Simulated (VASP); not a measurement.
NiO:

```xyz
2
Lattice="0.0000 2.0859 2.0859 2.0859 0.0000 2.0859 2.0859 2.0859 0.0000" Properties=species:S:1:pos:R:3 pbc="T T T"
Ni    0.0000    0.0000    0.0000
O     2.0859    2.0859    2.0859
```

Base run:

```yaml
Program: VASP 6.6.1
Functional: PBE
Dispersion: D3(BJ)
Potentials_or_basis: VASP PAW PBE potentials, release 64 (Ni, O)
Cutoff: 600 eV
k_mesh: 13 × 13 × 13
Occupations: fermi-dirac, width 0.15 eV
Spin: collinear spin, ferromagnetic start
Starting_moments: "[2.0, 0.0] μB"
Hubbard_terms: Ni d U = 1.5 eV
```

Its results: pressure 3.8 GPa; net moment 1.95 μB per cell; site moments Ni +1.63; O +0.28 μB.

Problem. After a change of settings the same cell gave: pressure 3.1 GPa; net moment 2.00 μB per cell; site moments Ni +1.71; O +0.25 μB. Which change was it?
A. hubbard terms from Ni d U = 1.5 eV to none
B. hubbard terms from Ni d U = 1.5 eV to Ni d U = 4.5 eV
C. hubbard terms from Ni d U = 1.5 eV to Ni d U = 3.0 eV

Solution. C.

Caveats: the cell stands under pressure; a cell with one magnetic atom can't hold antiferromagnetic order, which such compounds often take.

Wall times with 2 atoms in the input: PBE+D3(BJ)+U single point (4 runs), 2.5 to 2.8 min each; PBE+D3(BJ) single point, 2.7 min. They ran on one MPI rank of Intel Xeon 8259CL. Launch command: `mpirun -np 1 vasp_std > vasp.out`. The times give a sense of scale, and aren't a controlled comparison. The hosts were shared, so the times are rough.
